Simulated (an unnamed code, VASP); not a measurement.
# One calculation of CdS, two programs

```
Cd S
1.0
     4.12215    0.00000    0.00000
    -2.06107    3.56988    0.00000
     0.00000    0.00000    6.69178
Cd S
2 2
Direct
  0.66667 0.33333 0.50000
  0.33333 0.66667 0.00000
  0.66667 0.33333 0.87500
  0.33333 0.66667 0.37500
```

Change from the starting cell: volume scaled by 0.98.

Alike in both runs: task single point; functional b88 exchange, pbe correlation; k mesh 7 × 7 × 4; occupations tetrahedron; collinear spin.

```csv
,VASP,unnamed code
version,VASP 6.6.1,unnamed code
potentials or method,"VASP PAW PBE potentials, release 64 (Cd, S), cutoff 500 eV","all-electron LAPW, non-relativistic"
```

The unnamed code gave:

- gap on the k mesh at the Fermi level (eV): 1.75
- least direct gap on the mesh (eV): 1.75
- pressure (GPa): 5.6
- traceless stress, the component that is largest in VASP (GPa): 0.43
- rms of the force components (eV/Å): 0.052
- net moment per atom (μB): 0.00

Question: Estimate VASP's values.

Answer: gap on the k mesh at the Fermi level (eV): 1.25; least direct gap on the mesh (eV): 1.25; pressure (GPa): 3.7; traceless stress, the component that is largest in VASP (GPa): 0.48; rms of the force components (eV/Å): 0.042; net moment per atom (μB): 0.00.

VASP's potentials were made for PBE, not for b88 exchange, pbe correlation. Atom by atom the forces differ by 0.009 eV/Å (rms over components). The unnamed code ran all-electron here, and VASP with PAW potentials.

Run times:

- unnamed code: 77 s of wall time on 2 threads of an Arm Neoverse V2, started by `dft run input.yaml --threads 2 --pin off --max-ram 6144MiB --backend cpu --events-out ev --progress --plain --runs-dir out`.

Each run was timed once on a host shared with other jobs, which can slow it. A run may also have computed things that aren't shown. The unnamed code was a development build. These times show the scale of the cost.
